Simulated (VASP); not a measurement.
# RbIr (Pm-3m) in VASP: single point with LDA

Aim: the single point of RbIr with LDA.

Program: VASP 6.6.1. These are calculated values, not measurements. Logs are shortened: lines on timing, memory, paths and dates and some standing lists are left out, and cuts for length are marked.

### Step 1. The cell of the first run

Symmetry: Pm-3m, No. 221, cubic system. Conventional cell: a = 3.675 Å, b = 3.675 Å, c = 3.675 Å, α = 90.00°, β = 90.00°, γ = 90.00°. Within 4.2 Å of Rb (site symmetry m-3m) lie 8 Ir at 3.18 Å and 6 Rb at 3.67 Å. Within 4.2 Å of Ir (site symmetry m-3m) lie 8 Rb at 3.18 Å and 6 Ir at 3.67 Å.

### Step 2. Single point, LDA, non-collinear spin, typed start, spin-orbit coupling

INCAR reads:

```
  PREC = Accurate
  ENCUT = 500
  EDIFF = 1E-6
  ISMEAR = -1
  SIGMA = 0.0427
  LREAL = False
  LASPH = True
  NELM = 200
  ALGO = Normal
  ISIF = 2
  LWAVE = False
  LCHARG = True
  MAGMOM = 0 0 0 0 0 1
  LORBIT = 11
  LSORBIT = True
  GGA_COMPAT = False
  LORBMOM = True
  LMAXMIX = 4
  GGA = CA
  LVHAR = True
  NBANDS = 30
```

KPOINTS reads:

```
regular mesh
0
Gamma
  6 6 6
```

POSCAR reads:

```
RbIr
1.0
    3.6746153500      0.0000000000      0.0000000000
    0.0000000000      3.6746153500      0.0000000000
    0.0000000000      0.0000000000      3.6746153500
Rb Ir
1 1
Direct
    0.5000000000      0.5000000000      0.5000000000
    0.0000000000      0.0000000000      0.0000000000
```

Potentials or basis: VASP PAW LDA potentials, release 64 (Rb_sv, Ir).

On the command line:

```bash
cat potpaw_LDA.64/Rb_sv/POTCAR potpaw_LDA.64/Ir/POTCAR > POTCAR
mpirun -np 1 vasp_ncl > vasp.out
```

OUTCAR:

```text
PREC = Accurate
   ENCUT = 500
   EDIFF = 1E-6
   ISMEAR = -1
   LREAL = False
   LASPH = True
   NELM = 200
   ISIF = 2
   LORBIT = 11
   LSORBIT = True
   GGA = CA

 ion  position               nearest neighbor table
   1  0.500  0.500  0.500-   2 3.18   2 3.18   2 3.18   2 3.18   2 3.18   2 3.18   2 3.18   2 3.18

   2  0.000  0.000  0.000-   1 3.18   1 3.18   1 3.18   1 3.18   1 3.18   1 3.18   1 3.18   1 3.18

  LATTYP: Found a simple cubic cell.
 ALAT       =     3.6746153500

  Lattice vectors:

 A1 = (   3.6746153500,   0.0000000000,   0.0000000000)
 A2 = (   0.0000000000,   3.6746153500,   0.0000000000)
 A3 = (   0.0000000000,   0.0000000000,   3.6746153500)

Analysis of symmetry for initial positions (statically):
=====================================================================
 Subroutine PRICEL returns:
 Original cell was already a primitive cell.

 Routine SETGRP: Setting up the symmetry group for a
 simple cubic supercell.

 Subroutine GETGRP returns: Found 48 space group operations
 (whereof 48 operations were pure point group operations)
 out of a pool of 48 trial point group operations.

The static configuration has the point symmetry O_h .

Analysis of symmetry for dynamics (positions and initial velocities):
=====================================================================
 Subroutine PRICEL returns:
 Original cell was already a primitive cell.

 Routine SETGRP: Setting up the symmetry group for a
 simple cubic supercell.

 Subroutine GETGRP returns: Found 48 space group operations
 (whereof 48 operations were pure point group operations)
 out of a pool of 48 trial point group operations.

The dynamic configuration has the point symmetry O_h .

Analysis of structural, dynamic, and magnetic symmetry:
=====================================================================
 Subroutine PRICEL returns:
 Original cell was already a primitive cell.

 Routine SETGRP: Setting up the symmetry group for a
 simple cubic supercell.

 Subroutine GETGRP returns: Found  8 space group operations
 (whereof  8 operations were pure point group operations)
 out of a pool of 48 trial point group operations.

The overall configuration has the point symmetry C_4h.

 Subroutine INISYM returns: Found  8 space group operations
 (whereof  8 operations are pure point group operations),
 and found     1 'primitive' translations

----------------------------------------------------------------------------------------

                                     Primitive cell

  volume of cell :      49.6176

  direct lattice vectors                    reciprocal lattice vectors
     3.674615350  0.000000000  0.000000000     0.272137327  0.000000000  0.000000000
     0.000000000  3.674615350  0.000000000     0.000000000  0.272137327  0.000000000
     0.000000000  0.000000000  3.674615350     0.000000000  0.000000000  0.272137327

  length of vectors
     3.674615350  3.674615350  3.674615350     0.272137327  0.272137327  0.272137327

  position of ions in fractional coordinates (direct lattice)
     0.500000000  0.500000000  0.500000000
     0.000000000  0.000000000  0.000000000

  ion indices of the primitive-cell ions
   primitive index   ion index
                 1           1
                 2           2

----------------------------------------------------------------------------------------

 KPOINTS: regular mesh

Automatic generation of k-mesh.
 Grid dimensions read from file:
 generate k-points for:    6    6    6

 Generating k-lattice:

  Cartesian coordinates                     Fractional coordinates (reciprocal lattice)
[... 93 lines left out ...]
 maximum number of plane-waves:      2656
 NGX is ok and might be reduce to    28

 number of electron      18.0000000 magnetization       0.0000000      0.0000000      0.4086821

 number of electron      18.0000000 magnetization       0.0000000     -0.0000000      0.3176408

 Free energy of the ion-electron system (eV)
  ---------------------------------------------------
  ext. energy  EPLUGINS =         0.00000000
  ---------------------------------------------------
  free energy    TOTEN  =        -7.92427847 eV

  energy without entropy =       -7.89019905  energy(sigma->0) =       -7.90723876

 E-fermi :   2.3976     XC(G=0): -10.5503

 val. band max:        2.3904017646   @ k =   0.0000   0.5000   0.3333
 cond. band min:       2.3996000531   @ k =   0.3333   0.0000   0.5000
 fundamental gap:      0.0091982885
 Fermi energy:         2.3975933831

 k-point     1 :       0.0000    0.0000    0.0000
  band No.  band energies     occupation
      1     -23.2970      1.00000
      2     -23.2869      1.00000
      3      -7.7926      1.00000
      4      -7.7888      1.00000
      5      -6.9003      1.00000
      6      -6.8981      1.00000
[... 781 lines left out ...]
     29      10.4130      0.00000
     30      10.4363      0.00000

 [... further k-points ...]

------------------------ aborting loop because EDIFF is reached ----------------------------------------

  FORCE on cell =-STRESS in cart. coord.  units (eV):
  Direction    XX          YY          ZZ          XY          YZ          ZX
  --------------------------------------------------------------------------------------
  -------------------------------------------------------------------------------------
  Total       -0.3565610     -0.3565610     -0.3636224     -0.0000000     -0.0000000      0.0000000
  in kB      -11.5135361    -11.5135361    -11.7415534     -0.0000007     -0.0000000      0.0000000
  external PRESSURE =     -11.5895419 kB  Pullay stress =       0.0000000 kB

 VOLUME and BASIS-vectors are now :
 -----------------------------------------------------------------------------
  energy-cutoff  :      500.00
  volume of cell :       49.62
      direct lattice vectors                 reciprocal lattice vectors
     3.674615350  0.000000000  0.000000000     0.272137327  0.000000000  0.000000000
     0.000000000  3.674615350  0.000000000     0.000000000  0.272137327  0.000000000
     0.000000000  0.000000000  3.674615350     0.000000000  0.000000000  0.272137327

 POSITION                                       TOTAL-FORCE (eV/Angst)
 -----------------------------------------------------------------------------------
      1.83731      1.83731      1.83731         0.000000      0.000000      0.000000
      0.00000      0.00000      0.00000         0.000000      0.000000      0.000000
 -----------------------------------------------------------------------------------
    total drift:                               -0.000000      0.000000      0.000000

  FREE ENERGIE OF THE ION-ELECTRON SYSTEM (eV)
  ---------------------------------------------------
  free  energy   TOTEN  =        -7.9242784736 eV

  energy  without entropy=       -7.8901990488  energy(sigma->0) =       -7.90723876

 orbital moment (x)

 # of ion     p       d       tot
 ----------------------------------------
  1        -0.000   0.000  -0.000
  2         0.000   0.000   0.000
 ----------------------------------------
           -0.000   0.000   0.000

 orbital moment (y)

 # of ion     p       d       tot
 ----------------------------------------
  1        -0.000   0.000  -0.000
  2         0.000  -0.000  -0.000
 ----------------------------------------
           -0.000  -0.000  -0.000

 orbital moment (z)

 # of ion     p       d       tot
 ----------------------------------------
  1        -0.001  -0.000  -0.001
  2        -0.000   0.274   0.273
 ----------------------------------------
           -0.001   0.273   0.272

 Spin-Orbit-Coupling matrix elements

 Ion:    1  E_soc:     -0.0701234
 l=   1
     0.0000000    -0.0115923    -0.0115541
    -0.0115923     0.0000000    -0.0115923
    -0.0115541    -0.0115923     0.0000000
 l=   2
     0.0000000    -0.0000577     0.0000000    -0.0000577    -0.0000492
    -0.0000577     0.0000000    -0.0000379    -0.0000576    -0.0000125
     0.0000000    -0.0000379     0.0000000    -0.0000379     0.0000000
    -0.0000577    -0.0000576    -0.0000379     0.0000000    -0.0000125
    -0.0000492    -0.0000125     0.0000000    -0.0000125     0.0000000
 l=   3
     0.0000000     0.0000000     0.0000000     0.0000000     0.0000000     0.0000000     0.0000000
     0.0000000     0.0000000     0.0000000     0.0000000     0.0000000     0.0000000     0.0000000
     0.0000000     0.0000000     0.0000000     0.0000000     0.0000000     0.0000000     0.0000000
     0.0000000     0.0000000     0.0000000     0.0000000     0.0000000     0.0000000     0.0000000
     0.0000000     0.0000000     0.0000000     0.0000000     0.0000000     0.0000000     0.0000000
     0.0000000     0.0000000     0.0000000     0.0000000     0.0000000     0.0000000     0.0000000
     0.0000000     0.0000000     0.0000000     0.0000000     0.0000000     0.0000000     0.0000000

 Ion:    2  E_soc:     -0.9607238
 l=   1
     0.0000000    -0.0065387    -0.0064977
    -0.0065387     0.0000000    -0.0065387
    -0.0064977    -0.0065387     0.0000000
 l=   2
     0.0000000    -0.0432316     0.0000000    -0.0432316    -0.1111917
    -0.0432316     0.0000000    -0.0819647    -0.0444817    -0.0273604
     0.0000000    -0.0819647     0.0000000    -0.0819647     0.0000000
    -0.0432316    -0.0444817    -0.0819647     0.0000000    -0.0273604
    -0.1111917    -0.0273604     0.0000000    -0.0273604     0.0000000
 l=   3
     0.0000000     0.0000000     0.0000000     0.0000000     0.0000000     0.0000000     0.0000000
     0.0000000     0.0000000     0.0000000     0.0000000     0.0000000     0.0000000     0.0000000
     0.0000000     0.0000000     0.0000000     0.0000000     0.0000000     0.0000000     0.0000000
     0.0000000     0.0000000     0.0000000     0.0000000     0.0000000     0.0000000     0.0000000
     0.0000000     0.0000000     0.0000000     0.0000000     0.0000000     0.0000000     0.0000000
     0.0000000     0.0000000     0.0000000     0.0000000     0.0000000     0.0000000     0.0000000
     0.0000000     0.0000000     0.0000000     0.0000000     0.0000000     0.0000000     0.0000000

 total charge

# of ion       s       p       d       tot
------------------------------------------
    1        1.974   5.272   0.111   7.357
    2        0.646   0.100   7.035   7.781
--------------------------------------------------
tot          2.620   5.372   7.146  15.138

 magnetization (x)

# of ion       s       p       d       tot
------------------------------------------
    1        0.000   0.000  -0.000  -0.000
    2       -0.000   0.000   0.000  -0.000
--------------------------------------------------
tot         -0.000   0.000  -0.000  -0.000

 magnetization (y)

# of ion       s       p       d       tot
------------------------------------------
    1        0.000  -0.000  -0.000  -0.000
    2       -0.000   0.000   0.000   0.000
--------------------------------------------------
tot         -0.000   0.000   0.000   0.000

 magnetization (z)

# of ion       s       p       d       tot
------------------------------------------
    1       -0.000   0.009  -0.001   0.008
    2        0.015   0.001   0.269   0.285
--------------------------------------------------
tot          0.015   0.010   0.268   0.293
```

It took 3.1 min on 1 thread of Intel Xeon 8481C, shared host; peak memory 0.27 GiB.

What came out:

- Free energy: -7.9243 eV
- Pressure: -1.2 GPa
- Net moment: 0.32 μB per cell
- Valence electrons inside the program's atomic spheres: Rb 7.36; Ir 7.78

Moments on the atoms (μB; x, y, z):
```
Rb  0.00 0.00 0.01
Ir  0.00 0.00 0.28
```

Caveat: a moment this small can come from the mesh or the smearing.
